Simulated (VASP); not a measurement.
# Sc (R-3m) in VASP: single point with PBEsol

Aim: the single point of Sc with PBEsol.

Everything below comes from runs of VASP 6.6.1. Logs are shortened: lines on timing, memory, paths and dates and some standing lists are left out, and cuts for length are marked.

## Step 1: The cell of the first run

Symmetry: R-3m, No. 166, trigonal system. Conventional cell: a = 3.053 Å, b = 3.053 Å, c = 8.126 Å, α = 90.00°, β = 90.00°, γ = 120.00°. Sc (site symmetry -3m) has 12 Sc at 3.05 to 3.23 Å within 4.0 Å.

## Step 2: Single point, PBEsol

INCAR reads:

```
SYSTEM = Sc
PREC     = Accurate       ! precision mode
ENCUT    = 500            ! plane-wave cutoff, eV
EDIFF    = 1E-6           ! SCF threshold, eV
ISMEAR   = 0              ! smearing method
SIGMA    = 0.1            ! smearing width, eV
LREAL    = .FALSE.        ! projectors in reciprocal space
LASPH    = .TRUE.         ! aspherical terms in the spheres
NELM     = 120            ! most SCF steps
ALGO     = Normal         ! electronic algorithm
ISIF     = 2              ! what is computed and relaxed
LWAVE    = .FALSE.        ! write WAVECAR
LCHARG   = .FALSE.        ! write CHGCAR
GGA      = PS             ! functional
NBANDS   = 12             ! bands
GGA_COMPAT= .FALSE.
```

KPOINTS reads:

```
regular mesh
0
G
  12 12 12
  0 0 0
```

POSCAR reads:

```
Sc
1.0
    3.0534023601      0.0000000000      0.0000000000
   -1.5267011801      2.6443240118      0.0000000000
    1.5267011801      0.8814413373      2.7086531095
Sc
1
Direct
    0.0000000000      0.0000000000      0.0000000000
```

Potentials or basis: VASP PAW PBE potentials, release 64 (Sc_sv).

Started as:

```console
$ cat potpaw_PBE.64/Sc_sv/POTCAR > POTCAR
$ mpirun -np 1 vasp_std > vasp.out
```

OUTCAR:

```text
SYSTEM = Sc
   PREC = Accurate
   ENCUT = 500
   EDIFF = 1E-6
   ISMEAR = 0
   LREAL = .FALSE.
   LASPH = .TRUE.
   NELM = 120
   ISIF = 2
   GGA = PS

 ion  position               nearest neighbor table
   1  0.000  0.000  0.000-

  LATTYP: Found a trigonal (rhomboedric) cell.
 ALAT       =     3.2318039841
 COS(alpha) =     0.5536782470

  Lattice vectors:

 A1 = (   0.0000000001,  -1.7628826745,   2.7086531095)
 A2 = (   1.5267011801,   0.8814413373,   2.7086531095)
 A3 = (  -1.5267011800,   0.8814413373,   2.7086531095)

Analysis of symmetry for initial positions (statically):
=====================================================================
 Subroutine PRICEL returns:
 Original cell was already a primitive cell.

 Routine SETGRP: Setting up the symmetry group for a
 trigonal (rhombohedral) supercell.

 Subroutine GETGRP returns: Found 12 space group operations
 (whereof 12 operations were pure point group operations)
 out of a pool of 12 trial point group operations.

The static configuration has the point symmetry D_3d.

Analysis of symmetry for dynamics (positions and initial velocities):
=====================================================================
 Subroutine PRICEL returns:
 Original cell was already a primitive cell.

 Routine SETGRP: Setting up the symmetry group for a
 trigonal (rhombohedral) supercell.

 Subroutine GETGRP returns: Found 12 space group operations
 (whereof 12 operations were pure point group operations)
 out of a pool of 12 trial point group operations.

The dynamic configuration has the point symmetry D_3d.

 Subroutine INISYM returns: Found 12 space group operations
 (whereof 12 operations are pure point group operations),
 and found     1 'primitive' translations

----------------------------------------------------------------------------------------

                                     Primitive cell

  volume of cell :      21.8702

  direct lattice vectors                    reciprocal lattice vectors
     3.053402360  0.000000000  0.000000000     0.327503513  0.189084241 -0.246124786
    -1.526701180  2.644324012  0.000000000     0.000000000  0.378168483 -0.123062393
     1.526701180  0.881441337  2.708653110     0.000000000  0.000000000  0.369187179

  length of vectors
     3.053402360  3.053402360  3.231803984     0.451208169  0.397688011  0.369187179

  position of ions in fractional coordinates (direct lattice)
     0.000000000  0.000000000  0.000000000

  ion indices of the primitive-cell ions
   primitive index   ion index
                 1           1

----------------------------------------------------------------------------------------

 KPOINTS: regular mesh

Automatic generation of k-mesh.
 Grid dimensions read from file:
 generate k-points for:   12   12   12

 Generating k-lattice:

  Cartesian coordinates                     Fractional coordinates (reciprocal lattice)
     0.027291959  0.015757020 -0.020510399     0.083333333  0.000000000  0.000000000
     0.000000000  0.031514040 -0.010255199     0.000000000  0.083333333  0.000000000
     0.000000000  0.000000000  0.030765598     0.000000000  0.000000000  0.083333333

  Length of vectors
     0.037600681  0.033140668  0.030765598

  Shift w.r.t. Gamma in fractional coordinates (k-lattice)
     0.000000000  0.000000000  0.000000000

 Subroutine IBZKPT returns following result:
 ===========================================

 Found    189 irreducible k-points:

 Following reciprocal coordinates:
            Coordinates               Weight
  0.000000  0.000000  0.000000      1.000000
  0.083333 -0.000000 -0.000000      6.000000
  0.166667  0.000000  0.000000      6.000000
  0.250000  0.000000 -0.000000      6.000000
  0.333333  0.000000  0.000000      6.000000
  0.416667 -0.000000 -0.000000      6.000000
[... 16 lines left out ...]
  0.166667  0.250000 -0.000000     12.000000
  0.250000  0.250000  0.000000     12.000000
 [... further k-points ...]
   k-points           NKPTS =    189   k-points in BZ     NKDIM =    189   number of bands    NBANDS=     12
   number of dos      NEDOS =    301   number of ions     NIONS =      1
   total plane-waves  NPLWV =  13824
   dimension x,y,z NGX =    24 NGY =   24 NGZ =   24
   dimension x,y,z NGXF=    48 NGYF=   48 NGZF=   48
   ions per type =               1
   NGX,Y,Z   is equivalent  to a cutoff of  13.07, 13.07, 12.35 a.u.
   NGXF,Y,Z  is equivalent  to a cutoff of  26.13, 26.13, 24.69 a.u.
 SYSTEM =  Sc
   PREC   = accura    normal or accurate (medium, high low for compatibility)
   ISTART =      0    job   : 0-new  1-cont  2-samecut
   ICHARG =      2    charge: 1-file 2-atom 10-const
   ISPIN  =      1    spin polarized calculation?
   LNONCOLLINEAR =      F non collinear calculations
   LSORBIT =      F    spin-orbit coupling
   LASPH  =      T    aspherical Exc in radial PAW
   ENCUT  =  500.0 eV  36.75 Ry    6.06 a.u.   5.57  5.57  5.89*2*pi/ulx,y,z
   NELM   =    120;   NELMIN=  2; NELMDL= -5     # of ELM steps
   EDIFF  = 0.1E-05   stopping-criterion for ELM
   LREAL  =      F    real-space projection
   EDIFFG = 0.1E-04   stopping-criterion for IOM
   NSW    =      0    number of steps for IOM
   IBRION =     -1    ionic relax: 0-MD 1-quasi-New 2-CG
   NFREE  =      0    steps in history (QN), initial steepest desc. (CG)
   ISIF   =      2    stress and relaxation
   ISYM   =      2    0-nonsym 1-usesym 2-fastsym
   POTIM  = 0.5000    time-step for ionic-motion
   TEBEG  =    0.0;   TEEND  =   0.0 temperature during run
   PSTRESS=    0.0 pullay stress
   NELECT =      11.0000    total number of electrons
   NUPDOWN=      -1.0000    fix difference up-down
   EMIN   =  10.00;   EMAX   =-10.00  energy-range for DOS
   EFERMI =   0.00;   METHOD = LEGACY
   ISMEAR =     0;   SIGMA  =   0.10  broadening in eV -4-tet -1-fermi 0-gaus
   EFERMI_NEDOS =   21; number of points for ismear=-14 and -15
   IALGO  =     38    algorithm
   IMIX   =      4    mixing-type and parameters
     AMIX     =   0.40;   BMIX     =  1.00
     AMIX_MAG =   1.60;   BMIX_MAG =  1.00
  volume/ion in A,a.u.               =      21.87       147.59
  Fermi-wavevector in a.u.,A,eV,Ry     =   1.301932  2.460295 23.062248  1.695027
  Thomas-Fermi vector in A             =   2.433033
   LORBIT       =      0    0 simple, 1 ext, 2 COOP (PROOUT), +10 PAW based schemes
   GGA     = PS    functional components
   LHFCALC =     F    Hartree Fock is set to
   AEXX    =    0.0000 exact exchange contribution
   IVDW    =     0    specifies the selected vdW correction
   LEPSILON=     F    determine dielectric tensor
   LRPA    =     F    only Hartree local field effects (RPA)
 non-spin polarized calculation
 Gauss-broadening in eV      SIGMA  =   0.10
  energy-cutoff  :      500.00
  volume of cell :       21.87
 maximum number of plane-waves:       580
 NGX is ok and might be reduce to    24

 number of electron      10.9999999 magnetization

 Free energy of the ion-electron system (eV)
  ---------------------------------------------------
  ext. energy  EPLUGINS =         0.00000000
  ---------------------------------------------------
  free energy    TOTEN  =        -6.51228304 eV

  energy without entropy =       -6.50347941  energy(sigma->0) =       -6.50788123

 E-fermi :   4.3441     XC(G=0): -10.4846

 val. band max:        4.3427754224   @ k =   0.0000   0.0000   0.4167
 cond. band min:       4.3477768788   @ k =   0.2500   0.0833   0.0000
 fundamental gap:      0.0050014564
 Fermi energy:         4.3440788570

 k-point     1 :       0.0000    0.0000    0.0000
  band No.  band energies     occupation
      1     -44.5685      2.00000
      2     -23.0217      2.00000
      3     -22.9548      2.00000
      4     -22.9548      2.00000
      5      -1.0379      2.00000
      6       5.5584      0.00000
      7       6.2874      0.00000
      8       6.2874      0.00000
      9       7.7783      0.00000
     10       7.7783      0.00000
     11      17.3112      0.00000
     12      20.3074      0.00000

 k-point     2 :       0.0833   -0.0000   -0.0000
  band No.  band energies     occupation
      1     -44.5592      2.00000
      2     -23.0403      2.00000
      3     -22.9937      2.00000
      4     -22.9684      2.00000
      5      -0.7751      2.00000
      6       5.5629      0.00000
      7       6.1831      0.00000
      8       6.4101      0.00000
      9       7.5441      0.00000
     10       7.8338      0.00000
     11      17.5804      0.00000
     12      19.9603      0.00000

 k-point     3 :       0.1667    0.0000    0.0000
  band No.  band energies     occupation
      1     -44.5337      2.00000
      2     -23.1306      2.00000
      3     -23.0573      2.00000
      4     -23.0054      2.00000
      5      -0.0333      2.00000
      6       5.2268      0.00000
      7       6.3153      0.00000
      8       6.7716      0.00000
      9       6.9607      0.00000
     10       7.9910      0.00000
     11      18.0414      0.00000
     12      19.3136      0.00000
[... 286 lines left out ...]
 k-point    23 :       0.1667    0.2500   -0.0000
  band No.  band energies     occupation
      1     -44.4627      2.00000
      2     -23.4681      2.00000
      3     -23.1223      2.00000
      4     -23.1072      2.00000
      5       2.3183      2.00000
      6       4.5327      0.00764
      7       5.5917      0.00000
      8       6.5182      0.00000
      9       8.4157      0.00000
     10       8.8063      0.00000
     11      14.0564      0.00000
     12      17.4727      0.00000

 k-point    24 :       0.2500    0.2500    0.0000
  band No.  band energies     occupation
      1     -44.4405      2.00000
      2     -23.4902      2.00000
      3     -23.2248      2.00000
      4     -23.1378      2.00000
      5       3.1262      2.00000
      6       4.1498      1.99400
      7       5.3361      0.00000
      8       6.9140      0.00000
      9       8.7425      0.00000
     10       9.7592      0.00000
     11      12.9911      0.00000
     12      16.1455      0.00000

 [... further k-points ...]
[... 5 lines left out ...]
  --------------------------------------------------------------------------------------
  -------------------------------------------------------------------------------------
  Total        1.0004161      1.0004161      0.0010520     -0.0000000      0.0000000      0.0000000
  in kB       73.2890591     73.2890591      0.0770706     -0.0000000      0.0000000      0.0000000
  external PRESSURE =      48.8850629 kB  Pullay stress =       0.0000000 kB

 VOLUME and BASIS-vectors are now :
 -----------------------------------------------------------------------------
  energy-cutoff  :      500.00
  volume of cell :       21.87
      direct lattice vectors                 reciprocal lattice vectors
     3.053402360  0.000000000  0.000000000     0.327503513  0.189084241 -0.246124786
    -1.526701180  2.644324012  0.000000000     0.000000000  0.378168483 -0.123062393
     1.526701180  0.881441337  2.708653110     0.000000000  0.000000000  0.369187179

 POSITION                                       TOTAL-FORCE (eV/Angst)
 -----------------------------------------------------------------------------------
      0.00000      0.00000      0.00000         0.000000      0.000000      0.000000
 -----------------------------------------------------------------------------------
    total drift:                                0.000000      0.000000      0.000000

  FREE ENERGIE OF THE ION-ELECTRON SYSTEM (eV)
  ---------------------------------------------------
  free  energy   TOTEN  =        -6.5122830406 eV

  energy  without entropy=       -6.5034794108  energy(sigma->0) =       -6.50788123
```

Run time: 21 s. Hardware: 1 thread of Intel Xeon 8481C, shared host; peak memory 0.17 GiB.

Results:

```yaml
Free_energy: -6.5123 eV
Pressure: 4.9 GPa
Band_gap_on_the_k_mesh: zero (an odd number of electrons rules out a gap without spin polarisation)
```

Levels at points of the mesh, in eV from the Fermi level:
| k point | band 2 | band 3 | band 4 | band 5 | band 6 | band 7 | band 8 | band 9 |
| --- | --- | --- | --- | --- | --- | --- | --- | --- |
| (0.00, 0.00, 0.00) | -27.37 | -27.30 | -27.30 | -5.38 | 1.21 | 1.94 | 1.94 | 3.43 |
| (0.50, 0.00, 0.00) | -27.91 | -27.55 | -27.50 | -1.77 | -0.82 | 2.44 | 4.33 | 4.67 |
| (0.00, 0.50, 0.00) | -27.97 | -27.41 | -27.41 | -1.86 | 0.75 | 1.13 | 2.00 | 4.18 |
| (0.00, 0.00, 0.50) | -27.86 | -27.35 | -27.35 | -2.07 | -0.05 | 1.74 | 1.74 | 4.34 |

Caveat: the stress differs along the axes, from 0 to 7 GPa; the PAW data sets were made with another functional, which shifts forces and pressure a little.
